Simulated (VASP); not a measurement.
# Te2Pt in VASP: further runs, part 2 of 2

VASP 6.6.1. The steps go on from the part before.

### 4 Single point, PBE+D3(BJ)

This run uses another cell than the first one.

The input, INCAR:

```
SYSTEM = Te2Pt
ALGO = Normal
DIPOL = 0.5 0.5 0.500
EDIFF = 1E-6
ENCUT = 400
GGA = PE
GGA_COMPAT = .False.
IDIPOL = 3
ISIF = 2
ISMEAR = 0
IVDW = 12
LASPH = .True.
LCHARG = .False.
LDIPOL = .True.
LREAL = .False.
LWAVE = .False.
NBANDS = 18
NELM = 120
NELMDL = -8
PREC = Accurate
SIGMA = 0.02
```

The input, KPOINTS:

```
k-points
0
Gamma
  9 9 1
  0 0 0
```

The input, POSCAR:

```
Te2Pt
1.0
    3.7350000000      0.0000000000      0.0000000000
   -1.8675000000      3.2346048831      0.0000000000
    0.0000000000      0.0000000000     32.0000000000
Pt Te
1 2
Direct
    0.0000000000      0.0000000000      0.5000000000
    0.3333333333      0.6666666667      0.5405781250
    0.6666666667      0.3333333333      0.4594218750
```

Potentials or basis: VASP PAW PBE potentials, release 64 (Pt, Te).

The run is started by

```sh
$ cat potpaw_PBE.64/Pt/POTCAR potpaw_PBE.64/Te/POTCAR > POTCAR
$ mpirun -np 1 vasp_std > vasp.out
```

OUTCAR:

```text
SYSTEM = Te2Pt
   EDIFF = 1E-6
   ENCUT = 400
   GGA = PE
   ISIF = 2
   ISMEAR = 0
   IVDW = 12
   LASPH = .True.
   LREAL = .False.
   NELM = 120
   NELMDL = -8
   PREC = Accurate
 IVDW          = 12

 ion  position               nearest neighbor table
   1  0.000  0.000  0.500-   2 2.52   3 2.52   2 2.52   3 2.52   3 2.52   2 2.52
   2  0.333  0.667  0.541-   1 2.52   1 2.52   1 2.52   3 3.38   3 3.38   3 3.38
   3  0.667  0.333  0.459-   1 2.52   1 2.52   1 2.52   2 3.38   2 3.38   2 3.38

  LATTYP: Found a hexagonal cell.
 ALAT       =     3.7350000000
 C/A-ratio  =     8.5676037483

[... 442 lines left out ...]
  --------------------------------------------------------------------------------------
  -------------------------------------------------------------------------------------
  Total      13.51498    13.51498     9.70991     0.00000     0.00000     0.00000
  in kB      56.00983    56.00983    40.24054     0.00000     0.00000     0.00000
  external pressure =       50.75 kB  Pullay stress =        0.00 kB

 VOLUME and BASIS-vectors are now :
 -----------------------------------------------------------------------------
  energy-cutoff  :      400.00
  volume of cell :      386.60
      direct lattice vectors                 reciprocal lattice vectors
     3.735000000  0.000000000  0.000000000     0.267737617  0.154578385  0.000000000
    -1.867500000  3.234604883  0.000000000     0.000000000  0.309156771  0.000000000
     0.000000000  0.000000000 32.000000000     0.000000000  0.000000000  0.031250000

 POSITION                                       TOTAL-FORCE (eV/Angst)
 -----------------------------------------------------------------------------------
      0.00000      0.00000     16.00000         0.000000      0.000000      0.000000
     -0.00000      2.15640     17.29850        -0.000000      0.000000      3.747849
      1.86750      1.07820     14.70150         0.000000     -0.000000     -3.747849
 -----------------------------------------------------------------------------------
    total drift:                                0.000000      0.000000      0.000000

  FREE ENERGIE OF THE ION-ELECTRON SYSTEM (eV)
  ---------------------------------------------------
  free  energy   TOTEN  =       -13.3994954077 eV

  energy  without entropy=      -13.3994954077  energy(sigma->0) =      -13.39949541

 vacuum level on the upper side and lower side of the slab         2.399         2.399
```

stdout:

```text
POSCAR found type information on POSCAR PtTe
 POSCAR found :  2 types and       3 ions
 scaLAPACK will be used
 LDA part: xc-table for (Slater+PW92), standard interpolation
 POSCAR, INCAR and KPOINTS ok, starting setup
 FFT: planning ... GRIDC
 FFT: planning ... GRID_SOFT
 FFT: planning ... GRID
 WAVECAR not read
 entering main loop
```

Run time: 74 s. Hardware: 1 thread of Intel Xeon (Emerald Rapids), shared host; peak memory 0.35 GiB.

Results:

- Free energy: -13.3995 eV
- Largest force: 3.748 eV/Å
- Band gap on the k mesh: 0.58 eV (least direct gap 1.36 eV)
- Dispersion energy per atom: -0.399 eV

Forces on the atoms (eV/Å):
```
Pt   0.000  0.000  0.000
Te   0.000  0.000  3.748
Te   0.000  0.000 -3.748
```

Caveat: spin-orbit coupling is left out, which moves the levels of the heavy elements.

### 5 Single point, PBE+D3(BJ)

This run uses another cell than the first one.

The input, INCAR:

```
  PREC = Accurate
  ENCUT = 400
  EDIFF = 1E-6
  ISMEAR = 0
  SIGMA = 0.02
  LREAL = F
  LASPH = T
  NELM = 120
  ALGO = Normal
  ISIF = 2
  LWAVE = F
  LCHARG = T
  LDIPOL = T
  IDIPOL = 3
  DIPOL = 0.5 0.5 0.500
  GGA = PE
  IVDW = 12
  LELF = T
  LVHAR = T
  LVACPOTAV = T
  NBANDS = 18
  GGA_COMPAT = F
  NELMDL = -8
```

The input, KPOINTS:

```
Automatic mesh
0
Gamma
  9 9 1
```

The input, POSCAR:

```
Te2Pt
1.0
    3.8940000000      0.0000000000      0.0000000000
   -1.9470000000      3.3723029223      0.0000000000
    0.0000000000      0.0000000000     32.0000000000
Pt Te
1 2
Direct
    0.0000000000      0.0000000000      0.5000000000
    0.3333333333      0.6666666667      0.5417187500
    0.6666666667      0.3333333333      0.4582812500
```

Potentials or basis: VASP PAW PBE potentials, release 64 (Pt, Te).

The run is started by

```sh
$ cat potpaw_PBE.64/Pt/POTCAR potpaw_PBE.64/Te/POTCAR > POTCAR
$ mpirun -np 1 vasp_std > vasp.out
```

OUTCAR:

```text
PREC = Accurate
   ENCUT = 400
   EDIFF = 1E-6
   ISMEAR = 0
   LREAL = F
   LASPH = T
   NELM = 120
   ISIF = 2
   GGA = PE
   IVDW = 12
   NELMDL = -8
 IVDW          = 12

 ion  position               nearest neighbor table
   1  0.000  0.000  0.500-   2 2.61   3 2.61   2 2.61   3 2.61   3 2.61   2 2.61
   2  0.333  0.667  0.542-   1 2.61   1 2.61   1 2.61   3 3.49   3 3.49   3 3.49
   3  0.667  0.333  0.458-   1 2.61   1 2.61   1 2.61   2 3.49   2 3.49   2 3.49

  LATTYP: Found a hexagonal cell.
 ALAT       =     3.8940000000
[... 442 lines left out ...]
  Direction    XX          YY          ZZ          XY          YZ          ZX
  --------------------------------------------------------------------------------------
  -------------------------------------------------------------------------------------
  Total       4.67570     4.67570     3.85928    -0.00000     0.00000     0.00000
  in kB      17.82726    17.82726    14.71445    -0.00000     0.00000     0.00000
  external pressure =       16.79 kB  Pullay stress =        0.00 kB

 VOLUME and BASIS-vectors are now :
 -----------------------------------------------------------------------------
  energy-cutoff  :      400.00
  volume of cell :      420.22
      direct lattice vectors                 reciprocal lattice vectors
     3.894000000  0.000000000  0.000000000     0.256805342  0.148266633  0.000000000
    -1.947000000  3.372302922  0.000000000     0.000000000  0.296533266  0.000000000
     0.000000000  0.000000000 32.000000000     0.000000000  0.000000000  0.031250000

 POSITION                                       TOTAL-FORCE (eV/Angst)
 -----------------------------------------------------------------------------------
      0.00000      0.00000     16.00000        -0.000000      0.000000     -0.000000
     -0.00000      2.24820     17.33500         0.000000      0.000000      1.453345
      1.94700      1.12410     14.66500        -0.000000     -0.000000     -1.453345
 -----------------------------------------------------------------------------------
    total drift:                                0.000000      0.000000     -0.000000

  FREE ENERGIE OF THE ION-ELECTRON SYSTEM (eV)
  ---------------------------------------------------
  free  energy   TOTEN  =       -14.3256470594 eV

  energy  without entropy=      -14.3256470594  energy(sigma->0) =      -14.32564706

 vacuum level on the upper side and lower side of the slab         2.284         2.284
```

OSZICAR:

```text
N       E                     dE             d eps       ncg     rms          rms(c)
DAV:   1     0.153780635395E+03    0.15378E+03   -0.55406E+03   432   0.671E+02
DAV:   2     0.347654735260E+01   -0.15030E+03   -0.13888E+03   706   0.134E+02
DAV:   3    -0.133987608694E+02   -0.16875E+02   -0.16746E+02   540   0.569E+01
[... 18 lines left out ...]
DAV:  22    -0.132320317100E+02   -0.29376E-05   -0.18241E-07   436   0.207E-03    0.397E-03
DAV:  23    -0.132320329449E+02   -0.12349E-05   -0.75016E-08   438   0.197E-03    0.980E-04
DAV:  24    -0.132320350418E+02   -0.20969E-05   -0.36279E-08   420   0.521E-04    0.749E-04
DAV:  25    -0.132320360431E+02   -0.10012E-05   -0.17614E-08   442   0.421E-04    0.159E-04
DAV:  26    -0.132320364036E+02   -0.36052E-06   -0.48194E-09   432   0.217E-04
   1 F= -.14325647E+02 E0= -.14325647E+02  d E =-.254457E-13
```

stdout:

```text
POSCAR found type information on POSCAR PtTe
 POSCAR found :  2 types and       3 ions
 scaLAPACK will be used
 LDA part: xc-table for (Slater+PW92), standard interpolation
 POSCAR, INCAR and KPOINTS ok, starting setup
 FFT: planning ... GRIDC
 FFT: planning ... GRID_SOFT
 FFT: planning ... GRID
 WAVECAR not read
 entering main loop
```

It took 2.9 min on 1 thread of Intel Xeon (Emerald Rapids), shared host; peak memory 0.43 GiB.

Results:

* Free energy: -14.3256 eV
* Largest force: 1.453 eV/Å
* Band gap on the k mesh: 0.78 eV (least direct gap 1.14 eV)
* Dispersion energy per atom: -0.365 eV
* Ionisation potential of the upper face: 4.67 eV

Forces in eV/Å, atoms in the order of the input:
```
Pt   0.000  0.000  0.000
Te   0.000  0.000  1.453
Te   0.000  0.000 -1.453
```

Levels at points of the mesh, in eV from the valence-band top:
| k point | band 7 | band 8 | band 9 | band 10 | band 11 | band 12 | band 13 | band 14 | band 15 | band 16 |
| --- | --- | --- | --- | --- | --- | --- | --- | --- | --- | --- |
| (0.00, 0.00, 0.00) | -3.87 | -2.06 | -0.79 | 0.00 | 0.00 | 2.67 | 2.67 | 3.81 | 3.87 | 4.55 |

Caveat: spin-orbit coupling is left out, which moves the levels of the heavy elements.

### 6 Single point, PBE+D3(BJ)

This run uses another cell than the first one.

The input, INCAR:

```
PREC     = Accurate       # precision mode
ENCUT    = 400            # plane-wave cutoff, eV
EDIFF    = 1E-6           # SCF threshold, eV
ISMEAR   = 0              # smearing method
SIGMA    = 0.02           # smearing width, eV
LREAL    = F              # projectors in reciprocal space
LASPH    = T              # aspherical terms in the spheres
NELM     = 120            # most SCF steps
ALGO     = Normal         # electronic algorithm
ISIF     = 2              # what is computed and relaxed
LWAVE    = F              # write WAVECAR
LCHARG   = T              # write CHGCAR
LDIPOL   = T            
IDIPOL   = 3            
DIPOL    = 0.5 0.5 0.500
GGA      = PE             # functional
IVDW     = 12             # dispersion correction
LELF     = T              # ELF
LVHAR    = T            
LVACPOTAV= T            
NBANDS   = 18             # bands
GGA_COMPAT= F            
NELMDL   = -8
```

The input, KPOINTS:

```
regular mesh
0
Gamma
  9 9 1
```

The input, POSCAR:

```
Te2Pt
1.0
    3.8140000000      0.0000000000      0.0000000000
   -1.9070000000      3.3030208900      0.0000000000
    0.0000000000      0.0000000000     32.0000000000
Pt Te
1 2
Direct
    0.0000000000      0.0000000000      0.5000000000
    0.3333333333      0.6666666667      0.5417187500
    0.6666666667      0.3333333333      0.4582812500
```

Potentials or basis: VASP PAW PBE potentials, release 64 (Pt, Te).

The run is started by

```sh
$ cat potpaw_PBE.64/Pt/POTCAR potpaw_PBE.64/Te/POTCAR > POTCAR
$ mpirun -np 1 vasp_std > vasp.out
```

OUTCAR:

```text
PREC = Accurate
   ENCUT = 400
   EDIFF = 1E-6
   ISMEAR = 0
   LREAL = F
   LASPH = T
   NELM = 120
   ISIF = 2
   GGA = PE
   IVDW = 12
   NELMDL = -8
 IVDW          = 12

 ion  position               nearest neighbor table
   1  0.000  0.000  0.500-   2 2.58   3 2.58   2 2.58   3 2.58   3 2.58   2 2.58
   2  0.333  0.667  0.542-   1 2.58   1 2.58   1 2.58   3 3.46   3 3.46   3 3.46
   3  0.667  0.333  0.458-   1 2.58   1 2.58   1 2.58   2 3.46   2 3.46   2 3.46

  LATTYP: Found a hexagonal cell.
 ALAT       =     3.8140000000
 C/A-ratio  =     8.3901415836

  Lattice vectors:

 A1 = (   3.8140000000,   0.0000000000,   0.0000000000)
 A2 = (  -1.9070000000,   3.3030208900,   0.0000000000)
 A3 = (   0.0000000000,   0.0000000000,  32.0000000000)

Analysis of symmetry for initial positions (statically):
=====================================================================
 Subroutine PRICEL returns:
 Original cell was already a primitive cell.

 Routine SETGRP: Setting up the symmetry group for a
 hexagonal supercell.

 Subroutine GETGRP returns: Found 12 space group operations
 (whereof 12 operations were pure point group operations)
 out of a pool of 24 trial point group operations.

The static configuration has the point symmetry D_3d.

Analysis of symmetry for dynamics (positions and initial velocities):
=====================================================================
 Subroutine PRICEL returns:
 Original cell was already a primitive cell.

 Routine SETGRP: Setting up the symmetry group for a
 hexagonal supercell.

 Subroutine GETGRP returns: Found 12 space group operations
 (whereof 12 operations were pure point group operations)
 out of a pool of 24 trial point group operations.

The dynamic configuration has the point symmetry D_3d.

 Subroutine INISYM returns: Found 12 space group operations
 (whereof 12 operations are pure point group operations),
 and found     1 'primitive' translations

[... 108 lines left out ...]
   GGA     = PE    functional components
   LHFCALC =     F    Hartree Fock is set to
   AEXX    =    0.0000 exact exchange contribution
   IVDW    =    12    specifies the selected vdW correction
   LEPSILON=     F    determine dielectric tensor
   LRPA    =     F    only Hartree local field effects (RPA)
 non-spin polarized calculation
 Gauss-broadening in eV      SIGMA  =   0.02
  energy-cutoff  :      400.00
  volume of cell :      403.13
 maximum number of plane-waves:      7342
 NGX is ok and might be reduce to    28
   NGX = 13   NGY = 13   NGZ =105

 number of electron      21.9999996 magnetization

 dipolmoment           0.000000      0.000000     -0.000000 electrons x Angstroem

 Free energy of the ion-electron system (eV)
  ---------------------------------------------------
  ext. energy  EPLUGINS =         0.00000000
  ---------------------------------------------------
  free energy    TOTEN  =       -12.92137370 eV

  energy without entropy =      -12.92137370  energy(sigma->0) =      -12.92137370

 E-fermi :  -2.0276     XC(G=0):  -2.2941

 val. band max:       -2.1360829748   @ k =   0.0000   0.0000   0.0000
 cond. band min:      -1.5105838489   @ k =   0.2222   0.2222   0.0000
 fundamental gap:      0.6254991259
 Fermi energy:        -2.0275531449

 k-point     1 :       0.0000    0.0000    0.0000
  band No.  band energies     occupation
      1     -16.2763      2.00000
      2     -13.6340      2.00000
      3      -8.3340      2.00000
      4      -8.3340      2.00000
      5      -8.2657      2.00000
      6      -6.3683      2.00000
[... 229 lines left out ...]
      5      -8.2670      2.00000
      6      -6.5282      2.00000
[... 10 lines left out ...]
     17       4.9953      0.00000
     18       5.6182      0.00000

------------------------ aborting loop because EDIFF is reached ----------------------------------------

 vacuum level on the upper side and lower side of the slab       (xc-potential included)        -0.161        -0.161

 Edisp (eV)   -1.14101

 E8    (eV) :    -0.5566

  FORCE on cell =-STRESS in cart. coord.  units (eV):
  Direction    XX          YY          ZZ          XY          YZ          ZX
  --------------------------------------------------------------------------------------
  -------------------------------------------------------------------------------------
  Total       8.03664     8.03664     5.83597     0.00000     0.00000     0.00000
  in kB      31.94060    31.94060    23.19432     0.00000     0.00000     0.00000
  external pressure =       29.03 kB  Pullay stress =        0.00 kB

 VOLUME and BASIS-vectors are now :
 -----------------------------------------------------------------------------
  energy-cutoff  :      400.00
  volume of cell :      403.13
      direct lattice vectors                 reciprocal lattice vectors
     3.814000000  0.000000000  0.000000000     0.262191924  0.151376578  0.000000000
    -1.907000000  3.303020890  0.000000000     0.000000000  0.302753156  0.000000000
     0.000000000  0.000000000 32.000000000     0.000000000  0.000000000  0.031250000

 POSITION                                       TOTAL-FORCE (eV/Angst)
 -----------------------------------------------------------------------------------
      0.00000      0.00000     16.00000        -0.000000      0.000000      0.000000
     -0.00000      2.20201     17.33500        -0.000000      0.000000      2.193886
      1.90700      1.10101     14.66500         0.000000      0.000000     -2.193886
 -----------------------------------------------------------------------------------
    total drift:                               -0.000000      0.000000     -0.000000

  FREE ENERGIE OF THE ION-ELECTRON SYSTEM (eV)
  ---------------------------------------------------
  free  energy   TOTEN  =       -14.0623835562 eV

  energy  without entropy=      -14.0623835562  energy(sigma->0) =      -14.06238356

 vacuum level on the upper side and lower side of the slab         2.386         2.386
```

OSZICAR:

```text
N       E                     dE             d eps       ncg     rms          rms(c)
DAV:   1     0.157548838762E+03    0.15755E+03   -0.56197E+03   432   0.678E+02
DAV:   2     0.298098633314E+01   -0.15457E+03   -0.14370E+03   706   0.138E+02
DAV:   3    -0.131413352413E+02   -0.16122E+02   -0.16008E+02   552   0.560E+01
[... 17 lines left out ...]
DAV:  21    -0.129213676907E+02   -0.13000E-04   -0.10023E-06   412   0.584E-03    0.778E-03
DAV:  22    -0.129213703374E+02   -0.26466E-05   -0.19859E-07   414   0.228E-03    0.434E-03
DAV:  23    -0.129213714304E+02   -0.10930E-05   -0.73429E-08   456   0.202E-03    0.307E-04
DAV:  24    -0.129213731102E+02   -0.16798E-05   -0.29663E-08   424   0.568E-04    0.157E-03
DAV:  25    -0.129213737008E+02   -0.59059E-06   -0.75446E-09   446   0.241E-04
   1 F= -.14062384E+02 E0= -.14062384E+02  d E =-.453325E-16
```

Wall time 4.3 min (1 thread of Intel Xeon 8481C, shared host); peak memory 0.44 GiB.

What came out:

```yaml
Free_energy: -14.0624 eV
Largest_force: 2.194 eV/Å
Band_gap_on_the_k_mesh: 0.63 eV (least direct gap 1.29 eV)
Dispersion_energy_per_atom: -0.380 eV
Ionisation_potential_of_the_upper_face: 4.52 eV
```

Forces in eV/Å, atoms in the order of the input:
```
Pt   0.000  0.000  0.000
Te   0.000  0.000  2.194
Te   0.000  0.000 -2.194
```

Caveat: spin-orbit coupling is left out, which moves the levels of the heavy elements.

### 7 Summary

```csv
cell,gap on the mesh (eV),largest force (eV/Å)
"a = 4.212, b = 4.212, c = 32.000 Å, angles 90.0, 90.0, 120.0°, 3 atoms, atomic positions A",0.63,0.42
"a = 3.735, b = 3.735, c = 32.000 Å, angles 90.0, 90.0, 120.0°, 3 atoms, atomic positions B",0.06,1.29
"a = 3.735, b = 3.735, c = 32.000 Å, angles 90.0, 90.0, 120.0°, 3 atoms, atomic positions C",0.58,3.75
"a = 3.894, b = 3.894, c = 32.000 Å, angles 90.0, 90.0, 120.0°, 3 atoms, atomic positions A",0.78,1.45
"a = 3.814, b = 3.814, c = 32.000 Å, angles 90.0, 90.0, 120.0°, 3 atoms, atomic positions A",0.63,2.19
```

Alike in all rows: task single point; level PBE+D3(BJ); potentials or basis VASP PAW PBE potentials, release 64 (Pt, Te); no spin polarisation; k mesh 9 × 9 × 1; cutoff (eV) 400; smearing gaussian 0.02 eV.

Caveats: spin-orbit coupling is left out, which moves the levels of the heavy elements.

Total energies depend on the potentials used, so only differences within one code and one set of settings carry meaning.
